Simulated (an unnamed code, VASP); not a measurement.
Two plane-wave programs on ZnP

The input POSCAR:

```
ZnP
1.0
    0.0000000000      2.5719190000      2.5719190000
    2.5719190000      0.0000000000      2.5719190000
    2.5719190000      2.5719190000      0.0000000000
P Zn
1 1
Direct
    0.0000000000      0.0000000000      0.0000000000
    0.5000000000      0.5000000000      0.5000000000
```

Contents of INCAR.step1:

```
ALGO     = Normal         # electronic algorithm
EDIFF    = 1E-5           # SCF threshold, eV
ENCUT    = 550            # plane-wave cutoff, eV
GGA      = PE             # functional
GGA_COMPAT= False        
ISMEAR   = -1             # smearing method
LASPH    = True           # aspherical terms in the spheres
LCHARG   = False          # write CHGCAR
LREAL    = False          # projectors in reciprocal space
LWAVE    = True           # write WAVECAR
NBANDS   = 16             # bands
NELM     = 120            # most SCF steps
PREC     = Accurate       # precision mode
SIGMA    = 0.1            # smearing width, eV
```

File INCAR.step2:

```
ALGO     = Normal         # electronic algorithm
EDIFF    = 1E-6           # SCF threshold, eV
ENCUT    = 550            # plane-wave cutoff, eV
GGA_COMPAT= False        
ISIF     = 2              # what is computed and relaxed
ISMEAR   = -1             # smearing method
ISTART   = 1            
LASPH    = True           # aspherical terms in the spheres
LCHARG   = False          # write CHGCAR
LMIXTAU  = True         
LREAL    = False          # projectors in reciprocal space
LWAVE    = False          # write WAVECAR
METAGGA  = R2SCAN         # meta-GGA
NBANDS   = 16             # bands
NELM     = 120            # most SCF steps
PREC     = Accurate       # precision mode
SIGMA    = 0.1            # smearing width, eV
```

Contents of KPOINTS:

```
k-points
0
Gamma
  6 6 6
```

Input for the unnamed code:

```yaml
crystal:
  lattice:
    - [0.0, 2.571919, 2.571919]
    - [2.571919, 0.0, 2.571919]
    - [2.571919, 2.571919, 0.0]
  atoms:
    - { symbol: P, position: [0.0, 0.0, 0.0] }
    - { symbol: Zn, position: [0.5, 0.5, 0.5] }
  symmetry: { tolerance: 0.0003 }
kpoints:
  mp_grid: { grid: [6, 6, 6], shift: [0, 0, 0] }
magnetization:
  spin_polarized: false
scf:
  occupations: { method: fermi_dirac }
hamiltonian:
  pseudopotentials: { kind: paw }
  xc: r2scan
basis:
  ecutwfc: 500
output:
  forces: true
  stress: true
  eigenvalues: true
accuracy: medium
```

Alike in both runs: task single point; functional r2SCAN; k mesh 6 × 6 × 6; no spin polarisation.

```csv
,VASP,unnamed code
version,VASP 6.6.1,unnamed code
potentials or method,"VASP PAW PBE potentials, release 64 (P, Zn), cutoff 550 eV",PAW plane waves
occupations,"fermi-dirac, width 0.1 eV",fermi-dirac
valence electrons in the cell,17,17
```

The unnamed code gave:

```
gap on the k mesh at the Fermi level (eV) : none
pressure (GPa)                            : -5.2
```

Q: What did VASP give for the same quantities?

A: gap on the k mesh at the Fermi level (eV): none; pressure (GPa): -5.1.

VASP's potentials were made for PBE, not for r2SCAN. A gap of «none» marks a metal or a gap that the smearing closes.

How long it took:

|  | unnamed code | VASP |
| --- | --- | --- |
| wall time | 2.1 s | not given |
| run on | 1 thread | 1 core |
| processor | Arm Neoverse V1 | AMD EPYC 9R45 (Zen 5) |
| launch command | `dft run input.yaml --threads 1 --pin off --max-ram 2560MiB --backend cpu --events-out ev --progress --plain --runs-dir out` | `mpirun -np 1 vasp_std > vasp.out` |

Each run was timed once on a shared host, so it is rough. A time includes anything else that the run computed. The unnamed code was a development build. These times show the scale of the cost.
